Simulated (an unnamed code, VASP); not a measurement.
Mo: VASP beside the unnamed code

```
CELL_PARAMETERS angstrom
-1.57342 1.57342 1.57342
1.57342 -1.57342 1.57342
1.57342 1.57342 -1.57342
ATOMIC_POSITIONS crystal
Mo 0.00000 0.00000 0.00000
```

Alike in both runs: task relaxation of cell and atoms; functional PBE; k mesh 18 × 18 × 18; occupations methfessel-paxton of order 1, width 0.2 eV; no spin polarisation.

```csv
,VASP,unnamed code
version,VASP 6.6.1,unnamed code
potentials or method,"VASP PAW PBE potentials, release 64 (Mo_sv)","scalar-relativistic, plane waves, PAW"
plane-wave cutoff (eV),500,420
valence electrons in the cell,14,14
```

VASP gave:

```
gap on the k mesh at the Fermi level, each at its own relaxed structure (eV)  : none
relaxed volume (Å³/atom)                                                      : 15.82
relaxed length of the cell vector where the two differ most in proportion (Å) : 2.739
```

Q: What did the unnamed code give for the same quantities?

A: gap on the k mesh at the Fermi level, each at its own relaxed structure (eV): none; relaxed volume (Å³/atom): 15.78; relaxed length of the cell vector where the two differ most in proportion (Å): 2.737.

A gap of «none» marks a metal or a gap that the smearing closes.

Run times:

|  | VASP | unnamed code |
| --- | --- | --- |
| wall time | not given | 5.7 s |
| run on | 1 core | 1 thread |
| processor | Intel Xeon 8259CL | Intel Xeon 6975P-C (Granite Rapids) |
| launch command | `mpirun -np 1 vasp_std > vasp.out` | `dft run input.yaml --threads 1 --pin off --max-ram 3072MiB --backend cpu --events-out ev --progress --plain --runs-dir out` |

Each run was timed once on a host shared with other jobs, which can slow it. The unnamed code's time covers its whole relaxation, of 5 steps. The unnamed code was a development build. These times show the scale of the cost.
